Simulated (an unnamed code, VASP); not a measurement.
# Two plane-wave programs on O

```xyz
2
Lattice="2.7010 -1.5748 0.0000 2.7010 1.5748 0.0000 -2.2682 0.0000 3.4547" Properties=species:S:1:pos:R:3 pbc="T T T"
O    -0.2154    0.0000    0.5375
O     3.3492    0.0000    2.9173
```

Change from the starting cell: volume scaled by 0.85, PAW files.

Alike in both runs: task single point; functional PBE; k mesh 10 × 10 × 8; occupations fermi-dirac, width 0.05 eV; collinear spin.

|  | VASP | unnamed code |
| --- | --- | --- |
| version | VASP 6.6.1 | unnamed code |
| potentials or method | VASP PAW PBE potentials, release 64 (O) | PAW with the unnamed code's default frozen-core files, scalar-relativistic |
| plane-wave cutoff (eV) | 520 | 420 |
| valence electrons in the cell | 12 | 12 |

The unnamed code gave:

* pressure (GPa): 13.7
* traceless stress, the component that is largest in VASP (GPa): 16.43
* rms of the force components (eV/Å): 2.895
* net moment per atom (μB): 1.00
* size of the moment on the site where the two differ most (μB): 0.51

Question: What did VASP give for the same quantities?

Answer: Pressure (GPa): 17.7; traceless stress, the component that is largest in VASP (GPa): 23.31; rms of the force components (eV/Å): 4.099; net moment per atom (μB): 1.00; size of the moment on the site where the two differ most (μB): 0.80.

Site moments also hang on the region over which each program counts them. Atom by atom the forces differ by 1.204 eV/Å (rms over components).

Noted on VASP's run: the standard files for N, O and F lose accuracy on very short bonds.

Run times:

|  | VASP | unnamed code |
| --- | --- | --- |
| wall time | not given | 14 s |
| run on | 1 core | 1 thread |
| processor | Intel Xeon 6975P-C (Granite Rapids) | Arm Neoverse V1 |
| launch command | `mpirun -np 1 vasp_std > vasp.out` | `dft run input.yaml --threads 1 --pin off --max-ram 3072MiB --backend cpu --events-out ev --progress --plain --runs-dir out` |

Each time is that of a single run on a shared host, so it is rough. A run may also have computed things that aren't shown. The unnamed code was a development build. These times show the scale of the cost.
